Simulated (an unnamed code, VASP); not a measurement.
ZnCu: VASP beside the unnamed code

File INCAR:

```
SYSTEM = ZnCu
PREC = Accurate
ENCUT = 520
EDIFF = 1E-6
ISMEAR = 0
SIGMA = 0.15
LREAL = .FALSE.
LASPH = .TRUE.
NELM = 100
ALGO = Fast
ISIF = 2
LWAVE = .FALSE.
LCHARG = .TRUE.
GGA = PE
LELF = .TRUE.
LVHAR = .TRUE.
NBANDS = 18
```

File KPOINTS:

```
regular mesh
0
G
  16 16 16
  0 0 0
```

The input POSCAR:

```
ZnCu
1.0
    3.1921434448      0.9180510855      0.9180510855
    0.9180510855      3.1921434448      0.9180510855
    0.9180510855      0.9180510855      3.1921434448
Zn Cu
1 1
Direct
    0.5000000000      0.5000000000      0.5000000000
    0.0000000000      0.0000000000      0.0000000000
```

Input for the unnamed code:

```yaml
crystal:
  lattice:
    - [3.1921434448, 0.9180510855, 0.9180510855]
    - [0.9180510855, 3.1921434448, 0.9180510855]
    - [0.9180510855, 0.9180510855, 3.1921434448]
  atoms:
    - { symbol: Zn, position: [0.5, 0.5, 0.5] }
    - { symbol: Cu, position: [0.0, 0.0, 0.0] }
basis:
  ecutwfc: 520.0
kpoints:
  mp_grid: { grid: [16, 16, 16] }
hamiltonian:
  xc: pbe
scf:
  occupations: { method: gaussian, width: 0.15 }
output:
  forces: true
  stress: true
  eigenvalues: true
```

Alike in both runs: task single point; functional PBE; k mesh 16 × 16 × 16; occupations gaussian, width 0.15 eV; no spin polarisation.

```csv
,VASP,unnamed code
version,VASP 6.6.1,unnamed code
potentials or method,"VASP PAW PBE potentials, release 64 (Zn, Cu)","scalar-relativistic, plane waves, PAW"
plane-wave cutoff (eV),520,520
valence electrons in the cell,23,31
```

```tsv
	VASP	unnamed code	unnamed code less VASP
gap on the k mesh at the Fermi level (eV)	none	none	-
pressure (GPa)	18.9	18.3	-0.62
traceless stress, the component that is largest in VASP (GPa)	2.48	2.45	-0.028
```

A gap of «none» marks a metal or a gap that the smearing closes. The functional is the same, so the differences come from potentials, cutoffs and numerics. VASP's potentials hold 23 valence electrons a cell and the unnamed code's 31, so a difference there can come from the potentials and not from the codes.

Cost of the runs:

|  | VASP | unnamed code |
| --- | --- | --- |
| wall time | not given | 16 s |
| run on | 1 core | 1 thread |
| processor | Intel Xeon 6975P-C (Granite Rapids) | Arm Neoverse V1 |
| launch command | `mpirun -np 1 vasp_std > vasp.out` | `dft run input.yaml --threads 1 --pin off --max-ram 2048MiB --backend cpu --events-out ev --progress --plain --runs-dir out` |

Each run was timed once on a host shared with other jobs, which can slow it. A time includes anything else that the run computed. The unnamed code was a development build.
